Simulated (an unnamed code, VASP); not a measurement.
## One calculation of Ta3N, two programs

```
CELL_PARAMETERS angstrom
3.02177 0.00000 0.00000
-1.51089 2.61693 0.00000
0.00000 0.00000 7.55759
ATOMIC_POSITIONS crystal
Ta 0.97718 0.01678 0.50219
Ta 0.30375 0.61757 0.18025
Ta 0.66965 0.37547 0.81532
N 0.04943 0.99018 0.00224
```

Change from the starting cell: all atoms moved at random (sigma 0.06 Å a component).

Alike in both runs: task single point; functional PBE; k mesh 18 × 18 × 6; occupations gaussian, width 0.15 eV; no spin polarisation.

|  | VASP | unnamed code |
| --- | --- | --- |
| version | VASP 6.6.1 | unnamed code |
| potentials or method | VASP PAW PBE potentials, release 64 (Ta_pv, N) | scalar-relativistic, plane waves, PAW |
| plane-wave cutoff (eV) | 520 | 420 |
| valence electrons in the cell | 38 | 44 |

```tsv
	VASP	unnamed code	unnamed code less VASP
gap on the k mesh at the Fermi level (eV)	none	none	-
pressure (GPa)	1.2	0.9	-0.27
traceless stress, the component that is largest in VASP (GPa)	-4.44	-4.40	+0.041
rms of the force components (eV/Å)	0.656	0.661	+0.0046
```

Atom by atom the forces differ by 0.019 eV/Å (rms over components). A gap of «none» marks a metal or a gap that the smearing closes. VASP's potentials hold 38 valence electrons a cell and the unnamed code's 44, so a difference there can come from the potentials and not from the codes.

Neither program's run includes spin-orbit coupling.

Time and hardware:

- unnamed code: 30 s of wall time on 1 thread of an AMD EPYC 9R45 (Zen 5), started by `dft run input.yaml --threads 1 --pin off --max-ram 2560MiB --backend cpu --events-out ev --progress --plain --runs-dir out`.

Each time is that of a single run on a host shared with other jobs, which can slow it. A time includes anything else that the run computed. The unnamed code was a development build.
